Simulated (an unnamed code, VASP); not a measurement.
## One calculation of Ta2N, two programs

```
Ta N
1.0
     3.07079    0.00000    0.00000
    -1.53540    2.65938    0.00000
     0.00000    0.00000    4.80402
Ta N
2 1
Direct
  0.33333 0.66667 0.25471
  0.66667 0.33333 0.74529
  0.00000 0.00000 0.00000
```

Alike in both runs: task single point; functional r2SCAN; k mesh 10 × 10 × 6; occupations fermi-dirac, width 0.05 eV; no spin polarisation.

```csv
,VASP,unnamed code
version,VASP 6.6.1,unnamed code
potentials or method,"VASP PAW PBE potentials, release 64 (Ta_sv_GW, N)",unnamed-code PAW
plane-wave cutoff (eV),770,500
valence electrons in the cell,31,31
```

```tsv
	VASP	unnamed code	unnamed code less VASP
gap on the k mesh at the Fermi level (eV)	none	none	-
pressure (GPa)	6.9	7.1	+0.14
traceless stress, the component that is largest in VASP (GPa)	2.09	2.14	+0.050
rms of the force components (eV/Å)	0.188	0.164	-0.0245
```

VASP's potentials were made for PBE, not for r2SCAN. Atom by atom the forces differ by 0.024 eV/Å (rms over components). A gap of «none» marks a metal or a gap that the smearing closes. With one functional, cell and mesh, what is left measures potentials, basis and numerics.

Spin-orbit coupling is off throughout.

Run times:

- unnamed code: 4.2 s of wall time on 2 threads of an AMD EPYC 7R13 (Zen 3), started by `dft run input.yaml --threads 2 --pin off --max-ram 5632MiB --backend cpu --events-out ev --progress --plain --runs-dir out`.

Each run was timed once on a host shared with other jobs, which can slow it. A run may also have computed things that aren't shown. The unnamed code was a development build. These times show the scale of the cost.
